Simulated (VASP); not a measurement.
## MoS2: single point with LDA

System: MoS2, a slab with vacuum.

```xyz
3
Lattice="3.2275 0.0000 0.0000 -1.6137 2.7951 0.0000 0.0000 0.0000 9.3125" Properties=species:S:1:pos:R:3 pbc="T T T"
Mo    0.0000    0.0000    3.1562
S     0.0000    1.8634    1.6117
S     1.6137    0.9317    4.7008
```

```yaml
Program: VASP 6.6.1
Task: single point
Functional: LDA
Potentials_or_basis: VASP PAW LDA potentials, release 64 (Mo_sv, S)
Cutoff: 400 eV
k_mesh: 6 × 6 × 3
Occupations: fermi-dirac, width 0.15 eV
Spin: no spin polarisation
Dipole_correction: no
Further_INCAR_settings: ALGO = Normal; EDIFF = 1e-06; NBANDS = 20; NELMDL = -8
```

```
Largest force          : 0.216 eV/Å
Band gap on the k mesh : zero (bands 13 and 14 overlap by 0.89 eV)
```

Forces on the atoms (eV/Å):
```
Mo   0.000  0.000  0.000
S    0.000  0.000  0.216
S    0.000  0.000 -0.216
```

Levels at points of the mesh, in eV from the Fermi level:
| k point | band 11 | band 12 | band 13 | band 14 | band 15 | band 16 |
| --- | --- | --- | --- | --- | --- | --- |
| (0.00, 0.00, 0.00) | -0.86 | -0.86 | -0.58 | -0.19 | -0.19 | 3.41 |
| (0.50, 0.00, 0.00) | -2.62 | -1.79 | -1.53 | 1.02 | 1.81 | 3.60 |

It took 16 s on 1 thread of Intel Xeon 8481C (shared host), peak memory 0.16 GiB.

Caveat: the k points lie up to 0.37 Å⁻¹ apart, too coarse for converged energies and pressures of a metal; there is no dipole correction, which matters where the two faces differ.
